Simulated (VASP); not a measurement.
# CoSi (P2_13) in VASP: a series of runs

Runs on CoSi. Level: PBE. Tasks: single point.

All numbers are computed with VASP 6.6.1; they aren't measurements. Logs are shortened: lines on timing, memory, paths and dates and some standing lists are left out, and cuts for length are marked.

## (1) The cell of the first run

Symmetry: P2_13, No. 198, cubic system. The conventional cell has a = 4.431 Å, b = 4.431 Å, c = 4.431 Å, α = 90.00°, β = 90.00°, γ = 90.00°. Within 3.1 Å of Co (site symmetry 3) lie 7 Si at 2.31 to 2.43 Å and 6 Co at 2.72 Å. Si (site symmetry 3) has 7 Co at 2.31 to 2.43 Å and 6 Si at 2.74 Å within 3.1 Å.

## (2) Single point, PBE

Input file INCAR:

```
  PREC = Accurate
  ENCUT = 520
  EDIFF = 1E-7
  ISMEAR = 0
  SIGMA = 0.1
  LREAL = F
  LASPH = T
  NELM = 60
  ALGO = Normal
  ISIF = 2
  LWAVE = F
  LCHARG = F
  GGA = PE
  NBANDS = 36
```

Input file KPOINTS:

```
regular mesh
0
Gamma
  8 8 8
```

Input file POSCAR:

```
CoSi
1.0
    4.4307234415      0.0000000000      0.0000000000
    0.0000000000      4.4307234415      0.0000000000
    0.0000000000      0.0000000000      4.4307234415
Co Si
4 4
Direct
    0.1447094016      0.1447094016      0.1447094016
    0.6447094016      0.3552905984      0.8552905984
    0.8552905984      0.6447094016      0.3552905984
    0.3552905984      0.8552905984      0.6447094016
    0.8431281249      0.8431281249      0.8431281249
    0.3431281249      0.6568718751      0.1568718751
    0.1568718751      0.3431281249      0.6568718751
    0.6568718751      0.1568718751      0.3431281249
```

Potentials or basis: VASP PAW PBE potentials, release 64 (Co, Si).

On the command line:

```bash
$ cat potpaw_PBE.64/Co/POTCAR potpaw_PBE.64/Si/POTCAR > POTCAR
$ mpirun -np 1 vasp_std > vasp.out
```

OUTCAR:

```text
PREC = Accurate
   ENCUT = 520
   EDIFF = 1E-7
   ISMEAR = 0
   LREAL = F
   LASPH = T
   NELM = 60
   ISIF = 2
   GGA = PE

 ion  position               nearest neighbor table
   1  0.145  0.145  0.145-   5 2.31   6 2.33   7 2.33   8 2.33   6 2.43   7 2.43   8 2.43   4 2.72
                             4 2.72   2 2.72   3 2.72   3 2.72   2 2.72
   2  0.645  0.355  0.855-   6 2.31   5 2.33   7 2.33   8 2.33   7 2.43   8 2.43   5 2.43   3 2.72
                             3 2.72   4 2.72   4 2.72   1 2.72   1 2.72
   3  0.855  0.645  0.355-   7 2.31   6 2.33   5 2.33   8 2.33   8 2.43   5 2.43   6 2.43   2 2.72
                             2 2.72   4 2.72   1 2.72   4 2.72   1 2.72
   4  0.355  0.855  0.645-   8 2.31   6 2.33   7 2.33   5 2.33   6 2.43   7 2.43   5 2.43   1 2.72
                             1 2.72   2 2.72   3 2.72   3 2.72   2 2.72
   5  0.843  0.843  0.843-   1 2.31   2 2.33   3 2.33   4 2.33   2 2.43   3 2.43   4 2.43   6 2.74
                             7 2.74   7 2.74   6 2.74   8 2.74   8 2.74
   6  0.343  0.657  0.157-   2 2.31   1 2.33   3 2.33   4 2.33   3 2.43   4 2.43   1 2.43   5 2.74
                             8 2.74   8 2.74   5 2.74   7 2.74   7 2.74
   7  0.157  0.343  0.657-   3 2.31   2 2.33   1 2.33   4 2.33   4 2.43   1 2.43   2 2.43   5 2.74
                             5 2.74   8 2.74   8 2.74   6 2.74   6 2.74
   8  0.657  0.157  0.343-   4 2.31   2 2.33   3 2.33   1 2.33   2 2.43   3 2.43   1 2.43   6 2.74
                             6 2.74   7 2.74   7 2.74   5 2.74   5 2.74

  LATTYP: Found a simple cubic cell.
 ALAT       =     4.4307234415

  Lattice vectors:

 A1 = (   4.4307234415,   0.0000000000,   0.0000000000)
 A2 = (   0.0000000000,   4.4307234415,   0.0000000000)
 A3 = (   0.0000000000,   0.0000000000,   4.4307234415)

Analysis of symmetry for initial positions (statically):
=====================================================================
 Subroutine PRICEL returns:
 Original cell was already a primitive cell.

 Routine SETGRP: Setting up the symmetry group for a
 simple cubic supercell.

 Subroutine GETGRP returns: Found 12 space group operations
 (whereof  3 operations were pure point group operations)
 out of a pool of 48 trial point group operations.

The static configuration has the point symmetry C_3 .
 The point group associated with its full space group is T   .

Analysis of symmetry for dynamics (positions and initial velocities):
=====================================================================
 Subroutine PRICEL returns:
 Original cell was already a primitive cell.

 Routine SETGRP: Setting up the symmetry group for a
 simple cubic supercell.

 Subroutine GETGRP returns: Found 12 space group operations
 (whereof  3 operations were pure point group operations)
[... 121 lines left out ...]
   ISIF   =      2    stress and relaxation
   ISYM   =      2    0-nonsym 1-usesym 2-fastsym
   POTIM  = 0.5000    time-step for ionic-motion
   TEBEG  =    0.0;   TEEND  =   0.0 temperature during run
   PSTRESS=    0.0 pullay stress
   NELECT =      52.0000    total number of electrons
   NUPDOWN=      -1.0000    fix difference up-down
   EMIN   =  10.00;   EMAX   =-10.00  energy-range for DOS
   EFERMI =   0.00;   METHOD = LEGACY
   ISMEAR =     0;   SIGMA  =   0.10  broadening in eV -4-tet -1-fermi 0-gaus
   EFERMI_NEDOS =   21; number of points for ismear=-14 and -15
   IALGO  =     38    algorithm
   IMIX   =      4    mixing-type and parameters
     AMIX     =   0.40;   BMIX     =  1.00
     AMIX_MAG =   1.60;   BMIX_MAG =  1.00
  volume/ion in A,a.u.               =      10.87        73.37
  Fermi-wavevector in a.u.,A,eV,Ry     =   1.379118  2.606154 25.877810  1.901965
  Thomas-Fermi vector in A             =   2.504117
   LORBIT       =      0    0 simple, 1 ext, 2 COOP (PROOUT), +10 PAW based schemes
   GGA     = PE    functional components
   LHFCALC =     F    Hartree Fock is set to
   AEXX    =    0.0000 exact exchange contribution
   IVDW    =     0    specifies the selected vdW correction
   LEPSILON=     F    determine dielectric tensor
   LRPA    =     F    only Hartree local field effects (RPA)
 non-spin polarized calculation
 Gauss-broadening in eV      SIGMA  =   0.10
  energy-cutoff  :      520.00
  volume of cell :       86.98
 maximum number of plane-waves:      2360
 NGX is ok and might be reduce to    36
   NGX = 17   NGY = 17   NGZ = 17

 number of electron      52.0000004 magnetization

 Free energy of the ion-electron system (eV)
  ---------------------------------------------------
  ext. energy  EPLUGINS =         0.00000000
  ---------------------------------------------------
  free energy    TOTEN  =       -54.75134850 eV

  energy without entropy =      -54.74446505  energy(sigma->0) =      -54.74790678

 E-fermi :  12.1245     XC(G=0): -12.8672

 val. band max:       12.1050699939   @ k =   0.5000   0.5000   0.3750
 cond. band min:      12.2435463121   @ k =   0.5000   0.3750   0.3750
 fundamental gap:      0.1384763181
 Fermi energy:        12.1244994815

 k-point     1 :       0.0000    0.0000    0.0000
  band No.  band energies     occupation
      1      -1.5634      2.00000
      2       3.9313      2.00000
      3       3.9313      2.00000
      4       3.9313      2.00000
      5       6.6322      2.00000
      6       6.6322      2.00000
[... 925 lines left out ...]
     35      16.9487      0.00000
     36      17.7560      0.00000

 [... further k-points ...]
[... 5 lines left out ...]
  --------------------------------------------------------------------------------------
  -------------------------------------------------------------------------------------
  Total       -0.0301475     -0.0301475     -0.0301475     -0.0000000     -0.0000000      0.0000000
  in kB       -0.5553132     -0.5553132     -0.5553132     -0.0000000     -0.0000000      0.0000000
  external PRESSURE =      -0.5553132 kB  Pullay stress =       0.0000000 kB

 VOLUME and BASIS-vectors are now :
 -----------------------------------------------------------------------------
  energy-cutoff  :      520.00
  volume of cell :       86.98
      direct lattice vectors                 reciprocal lattice vectors
     4.430723441  0.000000000  0.000000000     0.225696777  0.000000000  0.000000000
     0.000000000  4.430723441  0.000000000     0.000000000  0.225696777  0.000000000
     0.000000000  0.000000000  4.430723441     0.000000000  0.000000000  0.225696777

 POSITION                                       TOTAL-FORCE (eV/Angst)
 -----------------------------------------------------------------------------------
      0.64117      0.64117      0.64117         0.011483      0.011483      0.011483
      2.85653      1.57419      3.78956         0.011483     -0.011483     -0.011483
      3.78956      2.85653      1.57419        -0.011483      0.011483     -0.011483
      1.57419      3.78956      2.85653        -0.011483     -0.011483      0.011483
      3.73567      3.73567      3.73567         0.002818      0.002818      0.002818
      1.52031      2.91042      0.69506         0.002818     -0.002818     -0.002818
      0.69506      1.52031      2.91042        -0.002818      0.002818     -0.002818
      2.91042      0.69506      1.52031        -0.002818     -0.002818      0.002818
 -----------------------------------------------------------------------------------
    total drift:                               -0.000000      0.000000      0.000000

  FREE ENERGIE OF THE ION-ELECTRON SYSTEM (eV)
  ---------------------------------------------------
  free  energy   TOTEN  =       -54.7513485027 eV

  energy  without entropy=      -54.7444650545  energy(sigma->0) =      -54.74790678
```

stdout:

```text
POSCAR found type information on POSCAR CoSi
 POSCAR found :  2 types and       8 ions
 scaLAPACK will be used
 LDA part: xc-table for (Slater+PW92), standard interpolation
 POSCAR, INCAR and KPOINTS ok, starting setup
 FFT: planning ... GRIDC
 FFT: planning ... GRID_SOFT
 FFT: planning ... GRID
 WAVECAR not read
 entering main loop
```

It took 4.2 min on 1 thread of Intel Xeon 8259CL, shared host; peak memory 0.27 GiB.

What came out:

```
Free energy            : -54.7513 eV
Pressure               : -0.1 GPa
Largest force          : 0.020 eV/Å
Band gap on the k mesh : zero (bands 26 and 27 overlap by 0.21 eV)
```

Forces in eV/Å, atoms in the order of the input:
```
Co   0.011  0.011  0.011
Co   0.011 -0.011 -0.011
Co  -0.011  0.011 -0.011
Co  -0.011 -0.011  0.011
Si   0.003  0.003  0.003
Si   0.003 -0.003 -0.003
Si  -0.003  0.003 -0.003
Si  -0.003 -0.003  0.003
```

Caveat: the run has no spin polarisation.

## (3) Single point, PBE

Input file INCAR:

```
SYSTEM = CoSi
PREC = Accurate
ENCUT = 520
EDIFF = 1E-7
ISMEAR = 0
SIGMA = 0.1
LREAL = .False.
LASPH = .True.
NELM = 100
ALGO = Normal
ISIF = 2
LWAVE = .False.
LCHARG = .True.
GGA = PE
LELF = .True.
LVHAR = .True.
NBANDS = 36
```

Input file KPOINTS:

```
Automatic mesh
0
Gamma
  8 8 8
  0 0 0
```

Input file POSCAR:

```
CoSi
1.0
    4.4306292045      0.0000000000      0.0000000000
    0.0000000000      4.4306292045      0.0000000000
    0.0000000000      0.0000000000      4.4306292045
Co Si
4 4
Direct
    0.1450177737      0.1450177737      0.1450177737
    0.6450177737      0.3549822263      0.8549822263
    0.8549822263      0.6450177737      0.3549822263
    0.3549822263      0.8549822263      0.6450177737
    0.8431781638      0.8431781638      0.8431781638
    0.3431781638      0.6568218362      0.1568218362
    0.1568218362      0.3431781638      0.6568218362
    0.6568218362      0.1568218362      0.3431781638
```

Potentials or basis: VASP PAW PBE potentials, release 64 (Co, Si).

On the command line:

```bash
$ cat potpaw_PBE.64/Co/POTCAR potpaw_PBE.64/Si/POTCAR > POTCAR
$ mpirun -np 1 vasp_std > vasp.out
```

OUTCAR:

```text
SYSTEM = CoSi
   PREC = Accurate
   ENCUT = 520
   EDIFF = 1E-7
   ISMEAR = 0
   LREAL = .False.
   LASPH = .True.
   NELM = 100
   ISIF = 2
   GGA = PE

 ion  position               nearest neighbor table
   1  0.145  0.145  0.145-   5 2.32   6 2.33   7 2.33   8 2.33   6 2.43   7 2.43   8 2.43   3 2.72
                             4 2.72   2 2.72   4 2.72   3 2.72   2 2.72
   2  0.645  0.355  0.855-   6 2.32   5 2.33   7 2.33   8 2.33   7 2.43   8 2.43   5 2.43   1 2.72
                             3 2.72   3 2.72   4 2.72   4 2.72   1 2.72
   3  0.855  0.645  0.355-   7 2.32   6 2.33   5 2.33   8 2.33   8 2.43   5 2.43   6 2.43   1 2.72
                             2 2.72   2 2.72   1 2.72   4 2.72   4 2.72
   4  0.355  0.855  0.645-   8 2.32   6 2.33   7 2.33   5 2.33   6 2.43   7 2.43   5 2.43   1 2.72
                             1 2.72   2 2.72   2 2.72   3 2.72   3 2.72
   5  0.843  0.843  0.843-   1 2.32   2 2.33   3 2.33   4 2.33   2 2.43   3 2.43   4 2.43   6 2.74
                             7 2.74   8 2.74   8 2.74   7 2.74   6 2.74
   6  0.343  0.657  0.157-   2 2.32   1 2.33   3 2.33   4 2.33   3 2.43   4 2.43   1 2.43   8 2.74
                             5 2.74   7 2.74   7 2.74   8 2.74   5 2.74
   7  0.157  0.343  0.657-   3 2.32   2 2.33   1 2.33   4 2.33   4 2.43   1 2.43   2 2.43   8 2.74
                             5 2.74   6 2.74   5 2.74   6 2.74   8 2.74
   8  0.657  0.157  0.343-   4 2.32   2 2.33   3 2.33   1 2.33   2 2.43   3 2.43   1 2.43   7 2.74
                             5 2.74   5 2.74   6 2.74   6 2.74   7 2.74

  LATTYP: Found a simple cubic cell.
 ALAT       =     4.4306292045

  Lattice vectors:

 A1 = (   4.4306292045,   0.0000000000,   0.0000000000)
 A2 = (   0.0000000000,   4.4306292045,   0.0000000000)
 A3 = (   0.0000000000,   0.0000000000,   4.4306292045)

Analysis of symmetry for initial positions (statically):
=====================================================================
 Subroutine PRICEL returns:
 Original cell was already a primitive cell.

 Routine SETGRP: Setting up the symmetry group for a
 simple cubic supercell.

 Subroutine GETGRP returns: Found 12 space group operations
 (whereof  3 operations were pure point group operations)
 out of a pool of 48 trial point group operations.

The static configuration has the point symmetry C_3 .
 The point group associated with its full space group is T   .

Analysis of symmetry for dynamics (positions and initial velocities):
=====================================================================
 Subroutine PRICEL returns:
 Original cell was already a primitive cell.

 Routine SETGRP: Setting up the symmetry group for a
 simple cubic supercell.

 Subroutine GETGRP returns: Found 12 space group operations
 (whereof  3 operations were pure point group operations)
 out of a pool of 48 trial point group operations.

The dynamic configuration has the point symmetry C_3 .
 The point group associated with its full space group is T   .

 Subroutine INISYM returns: Found 12 space group operations
 (whereof  3 operations are pure point group operations),
 and found     1 'primitive' translations

----------------------------------------------------------------------------------------

                                     Primitive cell

  volume of cell :      86.9754

  direct lattice vectors                    reciprocal lattice vectors
     4.430629204  0.000000000  0.000000000     0.225701577  0.000000000  0.000000000
[... 60 lines left out ...]
  0.125000  0.125000  0.000000     12.000000
[... 16 lines left out ...]
  0.250000  0.125000  0.125000     24.000000
  0.375000  0.125000  0.125000     24.000000
 [... further k-points ...]
   k-points           NKPTS =     45   k-points in BZ     NKDIM =     45   number of bands    NBANDS=     36
   number of dos      NEDOS =    301   number of ions     NIONS =      8
   total plane-waves  NPLWV =  46656
   dimension x,y,z NGX =    36 NGY =   36 NGZ =   36
   dimension x,y,z NGXF=    72 NGYF=   72 NGZF=   72
   ions per type =               4   4
   NGX,Y,Z   is equivalent  to a cutoff of  13.51, 13.51, 13.51 a.u.
   NGXF,Y,Z  is equivalent  to a cutoff of  27.02, 27.02, 27.02 a.u.
 SYSTEM =  CoSi
   PREC   = accura    normal or accurate (medium, high low for compatibility)
   ISTART =      0    job   : 0-new  1-cont  2-samecut
   ICHARG =      2    charge: 1-file 2-atom 10-const
   ISPIN  =      1    spin polarized calculation?
   LNONCOLLINEAR =      F non collinear calculations
   LSORBIT =      F    spin-orbit coupling
   LASPH  =      T    aspherical Exc in radial PAW
   ENCUT  =  520.0 eV  38.22 Ry    6.18 a.u.   8.24  8.24  8.24*2*pi/ulx,y,z
   NELM   =    100;   NELMIN=  2; NELMDL= -5     # of ELM steps
   EDIFF  = 0.1E-06   stopping-criterion for ELM
   LREAL  =      F    real-space projection
   EDIFFG = 0.1E-05   stopping-criterion for IOM
   NSW    =      0    number of steps for IOM
   IBRION =     -1    ionic relax: 0-MD 1-quasi-New 2-CG
   NFREE  =      0    steps in history (QN), initial steepest desc. (CG)
   ISIF   =      2    stress and relaxation
   ISYM   =      2    0-nonsym 1-usesym 2-fastsym
   POTIM  = 0.5000    time-step for ionic-motion
   TEBEG  =    0.0;   TEEND  =   0.0 temperature during run
   PSTRESS=    0.0 pullay stress
   NELECT =      52.0000    total number of electrons
   NUPDOWN=      -1.0000    fix difference up-down
   EMIN   =  10.00;   EMAX   =-10.00  energy-range for DOS
   EFERMI =   0.00;   METHOD = LEGACY
   ISMEAR =     0;   SIGMA  =   0.10  broadening in eV -4-tet -1-fermi 0-gaus
   EFERMI_NEDOS =   21; number of points for ismear=-14 and -15
   IALGO  =     38    algorithm
   IMIX   =      4    mixing-type and parameters
     AMIX     =   0.40;   BMIX     =  1.00
     AMIX_MAG =   1.60;   BMIX_MAG =  1.00
  volume/ion in A,a.u.               =      10.87        73.37
  Fermi-wavevector in a.u.,A,eV,Ry     =   1.379147  2.606210 25.878911  1.902046
  Thomas-Fermi vector in A             =   2.504143
   LORBIT       =      0    0 simple, 1 ext, 2 COOP (PROOUT), +10 PAW based schemes
   GGA     = PE    functional components
   LHFCALC =     F    Hartree Fock is set to
   AEXX    =    0.0000 exact exchange contribution
   IVDW    =     0    specifies the selected vdW correction
   LEPSILON=     F    determine dielectric tensor
   LRPA    =     F    only Hartree local field effects (RPA)
 non-spin polarized calculation
 Gauss-broadening in eV      SIGMA  =   0.10
  energy-cutoff  :      520.00
  volume of cell :       86.98
 maximum number of plane-waves:      2360
 NGX is ok and might be reduce to    36
   NGX = 17   NGY = 17   NGZ = 17

 number of electron      52.0000004 magnetization

 Free energy of the ion-electron system (eV)
  ---------------------------------------------------
  ext. energy  EPLUGINS =         0.00000000
  ---------------------------------------------------
  free energy    TOTEN  =       -54.75145983 eV

  energy without entropy =      -54.74459565  energy(sigma->0) =      -54.74802774

 E-fermi :  12.1237     XC(G=0): -12.8677

 val. band max:       12.1043733163   @ k =   0.5000   0.5000   0.3750
 cond. band min:      12.2429292468   @ k =   0.3750   0.3750   0.3750
 fundamental gap:      0.1385559305
 Fermi energy:        12.1236620766

 k-point     1 :       0.0000    0.0000    0.0000
  band No.  band energies     occupation
      1      -1.5632      2.00000
      2       3.9314      2.00000
      3       3.9314      2.00000
      4       3.9314      2.00000
      5       6.6320      2.00000
      6       6.6320      2.00000
[... 925 lines left out ...]
     35      16.9473      0.00000
     36      17.7572      0.00000

 [... further k-points ...]
[... 5 lines left out ...]
  --------------------------------------------------------------------------------------
  -------------------------------------------------------------------------------------
  Total       -0.0453998     -0.0453998     -0.0453998     -0.0000000     -0.0000000      0.0000000
  in kB       -0.8363113     -0.8363113     -0.8363113     -0.0000000     -0.0000000      0.0000000
  external PRESSURE =      -0.8363113 kB  Pullay stress =       0.0000000 kB

 VOLUME and BASIS-vectors are now :
 -----------------------------------------------------------------------------
  energy-cutoff  :      520.00
  volume of cell :       86.98
      direct lattice vectors                 reciprocal lattice vectors
     4.430629204  0.000000000  0.000000000     0.225701577  0.000000000  0.000000000
     0.000000000  4.430629204  0.000000000     0.000000000  0.225701577  0.000000000
     0.000000000  0.000000000  4.430629204     0.000000000  0.000000000  0.225701577

 POSITION                                       TOTAL-FORCE (eV/Angst)
 -----------------------------------------------------------------------------------
      0.64252      0.64252      0.64252         0.001338      0.001338      0.001338
      2.85783      1.57279      3.78811         0.001338     -0.001338     -0.001338
      3.78811      2.85783      1.57279        -0.001338      0.001338     -0.001338
      1.57279      3.78811      2.85783        -0.001338     -0.001338      0.001338
      3.73581      3.73581      3.73581         0.001045      0.001045      0.001045
      1.52050      2.91013      0.69482         0.001045     -0.001045     -0.001045
      0.69482      1.52050      2.91013        -0.001045      0.001045     -0.001045
      2.91013      0.69482      1.52050        -0.001045     -0.001045      0.001045
 -----------------------------------------------------------------------------------
    total drift:                               -0.000000      0.000000      0.000000

  FREE ENERGIE OF THE ION-ELECTRON SYSTEM (eV)
  ---------------------------------------------------
  free  energy   TOTEN  =       -54.7514598298 eV

  energy  without entropy=      -54.7445956457  energy(sigma->0) =      -54.74802774
```

Run time: 3.7 min. Hardware: 1 thread of Intel Xeon 8259CL, shared host; peak memory 0.27 GiB.

Results:

```yaml
Free_energy: -54.7515 eV
Pressure: -0.1 GPa
Band_gap_on_the_k_mesh: zero (bands 26 and 27 overlap by 0.21 eV)
```

Forces on the atoms (eV/Å):
```
Co   0.001  0.001  0.001
Co   0.001 -0.001 -0.001
Co  -0.001  0.001 -0.001
Co  -0.001 -0.001  0.001
Si   0.001  0.001  0.001
Si   0.001 -0.001 -0.001
Si  -0.001  0.001 -0.001
Si  -0.001 -0.001  0.001
```

Caveat: the run has no spin polarisation.
